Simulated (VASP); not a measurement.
# Li8Nb8CuO24 (a cell with a defect) in VASP: notebook, part 2 of 2

VASP 6.6.1.

### 3 Single point, PBE, collinear spin

INCAR reads:

```
SYSTEM = Li8Nb8CuO24
PREC = Accurate
ENCUT = 520
EDIFF = 1E-6
ISMEAR = -1
SIGMA = 0.01
LREAL = Auto
LASPH = .True.
NELM = 150
ALGO = Normal
ISIF = 2
LWAVE = .False.
LCHARG = .False.
ISPIN = 2
MAGMOM = 0 0 0 0 0 0 0 0 0.06 0.05 0.06 0.06 0.1 0.08 0.04 0.07 -0.01 0 0.01 0 0 0 -0.01 0 0 0 -0.01 0 -0.01 0 0 0 -0.01 0 -0.01 -0.01 0 0 0 -0.01 0
LORBIT = 11
NUPDOWN = 1.0
LMAXMIX = 4
GGA = PE
NBANDS = 172
```

KPOINTS reads:

```
Automatic mesh
0
Gamma
  1 1 1
  0.25 0.25 0.25
```

POSCAR reads:

```
Li8Nb8CuO24
1.0
    2.5949501400      1.4981951600      4.6722232500
   -5.1899002700      2.9963903200      9.3444465000
    0.0000000000     -5.9927806400      9.3444465000
Li Nb O Cu
8 8 24 1
Direct
    0.7352249866      0.3648182674      0.3692244558
    0.1823834690      0.0713190216      0.1085844409
    0.7312349545      0.3588986775      0.8629796084
    0.2174106730      0.1132385364      0.6116519581
    0.7247109796      0.8591190321      0.3627977469
    0.2214654900      0.6066322646      0.1178325842
    0.7190285005      0.8617408732      0.8636879883
    0.2181540224      0.6113564068      0.6121235989
    0.9925277722      0.5044710470      0.5043675178
    0.5230873774      0.2479426419      0.2647926668
    0.9922337333      0.5149207013      1.0050302332
    0.4913655872      0.2516216039      0.7560091940
    1.0008297252      0.9994436825      0.5139567839
    0.4950833829      0.7483223150      0.2613826190
    0.9957706478      0.9970428287      0.9985827146
    0.5144075940      0.7454546389      0.7535598330
    0.2846691807      0.3228071563      0.4440031122
    0.6526753166      0.4468383735      0.1392962106
    0.9192687531      0.1417443109      0.3115892098
    0.4045988353      0.0684038848      0.3962677219
    0.7819991043      0.1908348525      0.0738007391
    0.1550481854      0.3920384183      0.1972414179
    0.2791071322      0.3314611889      0.9312268751
    0.6418624447      0.4455663139      0.6325098608
    0.8883688616      0.1382070006      0.8181474808
    0.3805630971      0.0694101431      0.8896750200
    0.7824221013      0.1918194464      0.5728291446
    0.1387406012      0.3873188967      0.6936744848
    0.2770301984      0.8256497967      0.4377455688
    0.6199551980      0.9541911648      0.1357357895
    0.8882842811      0.6415858507      0.3189129377
    0.3946091829      0.5678158859      0.3899681680
    0.7849925277      0.6973745181      0.0680551957
    0.1427462903      0.8791331996      0.1919550949
    0.2712154713      0.8193844333      0.9420486027
    0.6442713510      0.9455843497      0.6381455603
    0.8905269163      0.6438910510      0.8191091610
    0.4050780472      0.5666401714      0.8877915930
    0.7875667010      0.6938178171      0.5680681217
    0.1513584780      0.8823968686      0.6924801468
    1.3200851333      0.1995863798      0.1392761365
```

Potentials or basis: VASP PAW PBE potentials, release 64 (Li_sv, Nb_sv, O, Cu).

Command:

```bash
$ cat potpaw_PBE.64/Li_sv/POTCAR potpaw_PBE.64/Nb_sv/POTCAR potpaw_PBE.64/O/POTCAR potpaw_PBE.64/Cu/POTCAR > POTCAR
$ mpirun -np 1 vasp_std > vasp.out
```

Wall time 17 min (1 thread of Intel Xeon Platinum 8259CL at 2.50GHz (Skylake/Cascade Lake), shared host); peak memory 0.91 GiB.

It converged, with:

```yaml
Free_energy: -320.5612 eV
Largest_force: 0.047 eV/Å
Net_moment: 1.00 μB per cell
Site_moments: Li +0.00; Nb +0.11, +0.09, +0.10, +0.17, +0.13, +0.06, +0.12 (each value once); O -0.01, -0.00, +0.00 (each value once); Cu +0.00 μB
Valence_electrons_inside_the_program's_atomic_spheres: Li 2.06, 2.11 (each value once); Nb 10.42, 10.41, 10.40, 10.46 (each value once); O 5.07, 5.05, 5.04, 5.06, 5.08 (each value once); Cu 9.99
```

Forces on the atoms (eV/Å):
```
Li  -0.001  0.003 -0.005
Li  -0.008  0.009  0.022
Li   0.001 -0.003 -0.005
Li   0.002  0.003 -0.005
Li   0.000  0.001 -0.004
Li   0.001  0.002 -0.004
Li   0.000  0.002 -0.004
Li  -0.001  0.003 -0.005
Nb   0.004  0.007  0.022
Nb  -0.011  0.001  0.030
Nb   0.002  0.013  0.021
Nb  -0.008  0.001  0.021
Nb   0.011  0.006  0.017
Nb  -0.001  0.013  0.029
Nb   0.008 -0.008  0.018
Nb  -0.006  0.004  0.022
O   -0.010  0.012 -0.008
O    0.013 -0.005 -0.009
O   -0.008 -0.026 -0.014
O   -0.009  0.000 -0.009
O    0.003 -0.006  0.005
O   -0.002  0.007  0.018
O   -0.015  0.036 -0.026
O    0.011 -0.004 -0.009
O   -0.012 -0.008 -0.008
O   -0.011  0.005 -0.004
O    0.002 -0.015 -0.001
O    0.005  0.015 -0.007
O   -0.009  0.011 -0.007
O    0.014 -0.005 -0.014
O   -0.003 -0.016 -0.007
O   -0.015 -0.008 -0.011
O    0.005 -0.016 -0.005
O    0.019 -0.002 -0.014
O   -0.001  0.009 -0.010
O    0.013 -0.005 -0.008
O   -0.010 -0.010 -0.005
O   -0.013 -0.002 -0.006
O    0.008 -0.011 -0.005
O    0.010  0.011 -0.006
Cu   0.024 -0.023  0.000
```

Caveat: the k points lie up to 1.14 Å⁻¹ apart, too coarse for converged energies, forces and pressures; the cutoff is under 1.25 times the usual one of these potentials, so pressure, stress and relaxed cells hold a basis-set (Pulay) error; the total moment is fixed, so each spin has its own Fermi level and the state may be an excited one.

### 4 Relaxation of the atoms, PBE

INCAR reads:

```
SYSTEM = Li8Nb8CuO24
PREC = Accurate ; ENCUT = 520
EDIFF = 1E-6 ; ISMEAR = -1
SIGMA = 0.01 ; LREAL = Auto
LASPH = .TRUE. ; NELM = 60
ALGO = Normal ; ISIF = 2
LWAVE = .FALSE. ; LCHARG = .FALSE.
GGA = PE ; IBRION = 2
NSW = 90 ; EDIFFG = -0.02
NELECT = 282.0
```

KPOINTS is that of step 3.

POSCAR reads:

```
Li8Nb8CuO24
1.0
    2.5949501400      1.4981951600      4.6722232500
   -5.1899002700      2.9963903200      9.3444465000
    0.0000000000     -5.9927806400      9.3444465000
Li Nb O Cu
8 8 24 1
Direct
    0.7183582900      0.3591791400      0.3591791400
    0.2183582900      0.1091791400      0.1091791400
    0.7183582900      0.3591791400      0.8591791400
    0.2183582900      0.1091791400      0.6091791400
    0.7183582900      0.8591791400      0.3591791400
    0.2183582900      0.6091791400      0.1091791400
    0.7183582900      0.8591791400      0.8591791400
    0.2183582900      0.6091791400      0.6091791400
    0.9994820100      0.4997410100      0.4997410100
    0.4994820100      0.2497410100      0.2497410100
    0.9994820100      0.4997410100      0.9997410100
    0.4994820100      0.2497410100      0.7497410100
    0.9994820100      0.9997410100      0.4997410100
    0.4994820100      0.7497410100      0.2497410100
    0.9994820100      0.9997410100      0.9997410100
    0.4994820100      0.7497410100      0.7497410100
    0.2789058900      0.3209637500      0.4447556600
    0.6419275000      0.4447556600      0.1394529400
    0.8895113200      0.1394529400      0.3209637500
    0.3895113200      0.0709637500      0.3894529400
    0.7789058900      0.1947556600      0.0709637500
    0.1419275000      0.3894529400      0.1947556600
    0.2789058900      0.3209637500      0.9447556600
    0.6419275000      0.4447556600      0.6394529400
    0.8895113200      0.1394529400      0.8209637500
    0.3895113200      0.0709637500      0.8894529400
    0.7789058900      0.1947556600      0.5709637500
    0.1419275000      0.3894529400      0.6947556600
    0.2789058900      0.8209637500      0.4447556600
    0.6419275000      0.9447556600      0.1394529400
    0.8895113200      0.6394529400      0.3209637500
    0.3895113200      0.5709637500      0.3894529400
    0.7789058900      0.6947556600      0.0709637500
    0.1419275000      0.8894529400      0.1947556600
    0.2789058900      0.8209637500      0.9447556600
    0.6419275000      0.9447556600      0.6394529400
    0.8895113200      0.6394529400      0.8209637500
    0.3895113200      0.5709637500      0.8894529400
    0.7789058900      0.6947556600      0.5709637500
    0.1419275000      0.8894529400      0.6947556600
    0.8695790000      0.4304700000      0.4235750000
```

Potentials or basis: VASP PAW PBE potentials, release 64 (Li_sv, Nb_sv, O, Cu).

Command:

```bash
$ cat potpaw_PBE.64/Li_sv/POTCAR potpaw_PBE.64/Nb_sv/POTCAR potpaw_PBE.64/O/POTCAR potpaw_PBE.64/Cu/POTCAR > POTCAR
$ mpirun -np 1 vasp_std > vasp.out
```

OUTCAR:

```text
SYSTEM = Li8Nb8CuO24
   PREC = Accurate
   ENCUT = 520
   EDIFF = 1E-6
   ISMEAR = -1
   LREAL = Auto
   LASPH = .TRUE.
   NELM = 60
   ISIF = 2
   GGA = PE
   IBRION = 2
   NSW = 90
   EDIFFG = -0.02
   NELECT = 282.0

 ion  position               nearest neighbor table
   1  0.718  0.359  0.359-  41 1.98  22 2.08  27 2.08  32 2.08  17 2.27  19 2.27  18 2.27
   2  0.218  0.109  0.109-  30 2.08  23 2.08  19 2.08  21 2.27  26 2.27  34 2.27
   3  0.718  0.359  0.859-  28 2.08  21 2.08  38 2.08  23 2.27  25 2.27  24 2.27
   4  0.218  0.109  0.609-  36 2.08  17 2.08  25 2.08  27 2.27  20 2.27  40 2.27
   5  0.718  0.859  0.359-  34 2.08  39 2.08  20 2.08  29 2.27  31 2.27  30 2.27
   6  0.218  0.609  0.109-  18 2.08  35 2.08  31 2.08  33 2.27  38 2.27  22 2.27
   7  0.718  0.859  0.859-  40 2.08  33 2.08  26 2.08  35 2.27  37 2.27  36 2.27
   8  0.218  0.609  0.609-  24 2.08  29 2.08  37 2.08  39 2.27  32 2.27  28 2.27
   9  0.999  0.500  0.500-  24 1.88  31 1.88  17 1.88  41 1.97  39 2.16  28 2.16  32 2.16
  10  0.499  0.250  0.250-  22 1.88  20 1.88  21 1.88  17 2.16  18 2.16  19 2.16
  11  0.999  0.500  1.000-  18 1.88  37 1.88  23 1.88  33 2.16  22 2.16  38 2.16
  12  0.499  0.250  0.750-  28 1.88  26 1.88  27 1.88  23 2.16  24 2.16  25 2.16
  13  0.999  1.000  0.500-  36 1.88  19 1.88  29 1.88  27 2.16  40 2.16  20 2.16
  14  0.499  0.750  0.250-  34 1.88  32 1.88  33 1.88  29 2.16  30 2.16  31 2.16
  15  0.999  1.000  1.000-  30 1.88  25 1.88  35 1.88  21 2.16  34 2.16  26 2.16
  16  0.499  0.750  0.750-  40 1.88  38 1.88  39 1.88  35 2.16  36 2.16  37 2.16
  17  0.279  0.321  0.445-   9 1.88  41 1.97   4 2.08  10 2.16   1 2.27
  18  0.642  0.445  0.139-  11 1.88   6 2.08  10 2.16   1 2.27
  19  0.890  0.139  0.321-  13 1.88   2 2.08  10 2.16   1 2.27
  20  0.390  0.071  0.389-  10 1.88   5 2.08  13 2.16   4 2.27
  21  0.779  0.195  0.071-  10 1.88   3 2.08  15 2.16   2 2.27
  22  0.142  0.389  0.195-  10 1.88   1 2.08  11 2.16   6 2.27  41 2.27
  23  0.279  0.321  0.945-  11 1.88   2 2.08  12 2.16   3 2.27
  24  0.642  0.445  0.639-   9 1.88  41 2.04   8 2.08  12 2.16   3 2.27
  25  0.890  0.139  0.821-  15 1.88   4 2.08  12 2.16   3 2.27
  26  0.390  0.071  0.889-  12 1.88   7 2.08  15 2.16   2 2.27
  27  0.779  0.195  0.571-  12 1.88   1 2.08  13 2.16   4 2.27  41 2.35
  28  0.142  0.389  0.695-  12 1.88   3 2.08   9 2.16   8 2.27
  29  0.279  0.821  0.445-  13 1.88   8 2.08  14 2.16   5 2.27
  30  0.642  0.945  0.139-  15 1.88   2 2.08  14 2.16   5 2.27
  31  0.890  0.639  0.321-   9 1.88  41 1.97   6 2.08  14 2.16   5 2.27
[... 254 lines left out ...]
------------------------ aborting loop because EDIFF is reached ----------------------------------------

  FORCE on cell =-STRESS in cart. coord.  units (eV):
  Direction    XX          YY          ZZ          XY          YZ          ZX
  --------------------------------------------------------------------------------------
  -------------------------------------------------------------------------------------
  Total       -1.5930587     -2.7406998     18.3392344     -0.2463177     -0.5112566     -0.1523163
  in kB       -5.8547740    -10.0725591     67.3999461     -0.9052615     -1.8789589     -0.5597896
  external PRESSURE =      17.1575377 kB  Pullay stress =       0.0000000 kB
[... 206 lines left out ...]
  FREE ENERGIE OF THE ION-ELECTRON SYSTEM (eV)
  ---------------------------------------------------
  free  energy   TOTEN  =      -326.3641930245 eV

  energy  without entropy=     -326.3641930245  energy(sigma->0) =     -326.36419302

[... ionic steps 4 to 62 ...]

--------------------------------------- Ionic step       63  -------------------------------------------

 number of electron     281.9999996 magnetization

------------------------ aborting loop because EDIFF is reached ----------------------------------------
[... 145 lines left out ...]
--------------------------------------- Ionic step       65  -------------------------------------------

 number of electron     281.9999997 magnetization

 Free energy of the ion-electron system (eV)
  ---------------------------------------------------
  ext. energy  EPLUGINS =         0.00000000
  ---------------------------------------------------
  free energy    TOTEN  =      -327.56327928 eV

  energy without entropy =     -327.56327928  energy(sigma->0) =     -327.56327928

 E-fermi :   5.9060     XC(G=0): -10.8332

 val. band max:        5.5803229492   @ k =   0.2500   0.2500   0.2500
 cond. band min:       7.1569056801   @ k =   0.2500   0.2500   0.2500
 fundamental gap:      1.5765827309
 Fermi energy:         5.9060269815

 k-point     1 :       0.2500    0.2500    0.2500
  band No.  band energies     occupation
      1     -50.6613      2.00000
      2     -50.6464      2.00000
      3     -50.6312      2.00000
      4     -50.6063      2.00000
      5     -50.5999      2.00000
      6     -50.5785      2.00000
[... 145 lines left out ...]
    152       8.0933      0.00000
    153       8.1208      0.00000
 [bands above 153 left out]

------------------------ aborting loop because EDIFF is reached ----------------------------------------

  FORCE on cell =-STRESS in cart. coord.  units (eV):
  Direction    XX          YY          ZZ          XY          YZ          ZX
  --------------------------------------------------------------------------------------
  -------------------------------------------------------------------------------------
  Total       -7.7409525     -6.2126300     -1.2770901     -0.7088938     -0.3911005     -0.5269874
  in kB      -28.4493762    -22.8325196     -4.6935329     -2.6053109     -1.4373637     -1.9367723
  external PRESSURE =     -18.6584762 kB  Pullay stress =       0.0000000 kB
[... 56 lines left out ...]
  FREE ENERGIE OF THE ION-ELECTRON SYSTEM (eV)
  ---------------------------------------------------
  free  energy   TOTEN  =      -327.5632792819 eV

  energy  without entropy=     -327.5632792819  energy(sigma->0) =     -327.56327928

 reached required accuracy - stopping structural energy minimisation
```

Run time: 2.5 h. Hardware: 1 thread of Intel Xeon Platinum 8375C at 2.90GHz (Ice Lake), shared host; peak memory 0.78 GiB.

Results:

```yaml
Free_energy: -327.5633 eV
Energy_gained_by_relaxing: 77.2 meV/atom
Ionic_steps: 65
Largest_force_after_relaxing: 0.018 eV/Å
```

Forces in eV/Å, atoms in the order of the input:
```
Li   0.007  0.007  0.000
Li   0.000 -0.001  0.001
Li  -0.001  0.007  0.000
Li  -0.003 -0.005  0.005
Li  -0.003 -0.001  0.001
Li  -0.002  0.002  0.006
Li   0.002  0.000  0.004
Li   0.004  0.005  0.000
Nb  -0.002 -0.002 -0.008
Nb  -0.007  0.009  0.003
Nb  -0.003 -0.007  0.003
Nb  -0.014 -0.003  0.010
Nb  -0.004 -0.001  0.001
Nb   0.012 -0.007  0.000
Nb   0.001  0.005 -0.006
Nb  -0.003  0.007 -0.002
O   -0.010  0.003  0.000
O    0.004  0.012 -0.002
O    0.001 -0.001 -0.005
O    0.002 -0.013 -0.009
O   -0.004 -0.001  0.005
O   -0.007  0.001 -0.009
O    0.006 -0.004 -0.004
O    0.002  0.008  0.004
O    0.001  0.004 -0.002
O   -0.001  0.002  0.007
O    0.001  0.006  0.001
O    0.011  0.000 -0.005
O    0.009 -0.002 -0.007
O   -0.005 -0.002 -0.002
O    0.003 -0.003  0.006
O   -0.005  0.003  0.000
O    0.006  0.002 -0.008
O   -0.009 -0.004 -0.001
O    0.004 -0.003  0.002
O   -0.004 -0.008 -0.003
O    0.007  0.000  0.000
O   -0.001 -0.009  0.004
O    0.001 -0.007 -0.003
O    0.007  0.001  0.002
Cu  -0.001 -0.002  0.010
```

The path:
| step | energy change (eV) | largest force (eV/Å) | pressure (GPa) |
| --- | --- | --- | --- |
| 1 | 0.0000 | 12.4644 | 1.72 |
| 3 | -1.9657 | 3.5834 | -1.10 |
| 5 | -2.5363 | 1.9138 | -2.16 |
| 7 | -2.8720 | 0.7719 | -2.71 |
| 9 | -2.9771 | 0.6805 | -2.40 |
| 11 | -3.0481 | 0.5108 | -1.86 |
| 13 | -3.0978 | 0.3451 | -1.51 |
| 15 | -3.1166 | 0.2982 | -1.73 |
| 17 | -3.1284 | 0.1628 | -1.90 |
| 19 | -3.1343 | 0.0942 | -1.91 |
| 21 | -3.1389 | 0.0962 | -1.82 |
| 23 | -3.1416 | 0.0728 | -1.77 |
| 25 | -3.1438 | 0.0596 | -1.80 |
| 27 | -3.1452 | 0.0636 | -1.86 |
| 29 | -3.1463 | 0.0620 | -1.87 |
| 31 | -3.1475 | 0.0548 | -1.87 |
| 33 | -3.1484 | 0.0662 | -1.85 |
| 35 | -3.1499 | 0.0895 | -1.82 |
| 37 | -3.1509 | 0.0793 | -1.82 |
| 39 | -3.1512 | 0.0858 | -1.83 |
| 41 | -3.1529 | 0.0541 | -1.84 |
| 43 | -3.1538 | 0.0588 | -1.85 |
| 45 | -3.1556 | 0.0669 | -1.86 |
| 47 | -3.1571 | 0.0609 | -1.89 |
| 49 | -3.1586 | 0.0661 | -1.90 |
| 51 | -3.1596 | 0.1014 | -1.88 |
| 53 | -3.1607 | 0.0591 | -1.88 |
| 55 | -3.1623 | 0.0516 | -1.88 |
| 57 | -3.1628 | 0.0795 | -1.88 |
| 59 | -3.1637 | 0.0420 | -1.90 |
| 61 | -3.1643 | 0.0336 | -1.88 |
| 63 | -3.1645 | 0.0310 | -1.87 |
| 65 | -3.1648 | 0.0175 | -1.87 |

Final structure:
```cif
data_structure
_symmetry_space_group_name_H-M 'P 1'
_symmetry_Int_Tables_number 1
_cell_length_a 5.5505
_cell_length_b 11.1010
_cell_length_c 11.1010
_cell_angle_alpha 55.746
_cell_angle_beta 55.746
_cell_angle_gamma 55.746
_cell_volume 435.95
loop_
_atom_site_label
_atom_site_type_symbol
_atom_site_fract_x
_atom_site_fract_y
_atom_site_fract_z
_atom_site_occupancy
Li1 Li 0.68176 0.35144 0.32546 1
Li2 Li 0.21604 0.11091 0.11307 1
Li3 Li 0.72432 0.36376 0.85742 1
Li4 Li 0.22523 0.11067 0.61076 1
Li5 Li 0.72036 0.85990 0.36056 1
Li6 Li 0.22252 0.61005 0.10997 1
Li7 Li 0.72053 0.86008 0.85804 1
Li8 Li 0.22938 0.61597 0.61488 1
Nb1 Nb 0.01435 0.51169 0.50177 1
Nb2 Nb 0.49671 0.24487 0.24707 1
Nb3 Nb 0.99672 0.50406 0.99760 1
Nb4 Nb 0.49781 0.24953 0.76023 1
Nb5 Nb 0.99215 0.99986 0.50151 1
Nb6 Nb 0.50734 0.75852 0.24487 1
Nb7 Nb 0.00803 0.99945 0.99811 1
Nb8 Nb 0.49237 0.75167 0.75281 1
O1 O 0.27887 0.32686 0.44102 1
O2 O 0.64155 0.44450 0.13103 1
O3 O 0.87613 0.13975 0.32110 1
O4 O 0.38509 0.06925 0.38785 1
O5 O 0.77402 0.19418 0.06816 1
O6 O 0.12280 0.38908 0.20166 1
O7 O 0.28149 0.31978 0.94673 1
O8 O 0.65731 0.44696 0.64266 1
O9 O 0.89690 0.13773 0.82009 1
O10 O 0.38747 0.07064 0.89221 1
O11 O 0.77931 0.18747 0.57804 1
O12 O 0.15316 0.39287 0.69575 1
O13 O 0.27498 0.82290 0.44382 1
O14 O 0.64462 0.94468 0.13896 1
O15 O 0.90011 0.64749 0.32118 1
O16 O 0.41657 0.56682 0.39033 1
O17 O 0.78133 0.69277 0.07209 1
O18 O 0.14790 0.88942 0.19325 1
O19 O 0.28150 0.81959 0.94395 1
O20 O 0.63538 0.94593 0.64138 1
O21 O 0.89130 0.64131 0.81975 1
O22 O 0.38986 0.57036 0.88942 1
O23 O 0.78493 0.69866 0.57068 1
O24 O 0.14176 0.88637 0.69393 1
Cu1 Cu 0.82510 0.39540 0.43715 1
```

Caveat: the k points lie up to 1.14 Å⁻¹ apart, too coarse for converged energies, forces and pressures; the cell carries a net charge on a neutralising background, which shifts energy and pressure; the cell is charged against a uniform background, so pressure and absolute levels hang on convention; the cutoff is under 1.25 times the usual one of these potentials, so pressure, stress and relaxed cells hold a basis-set (Pulay) error.
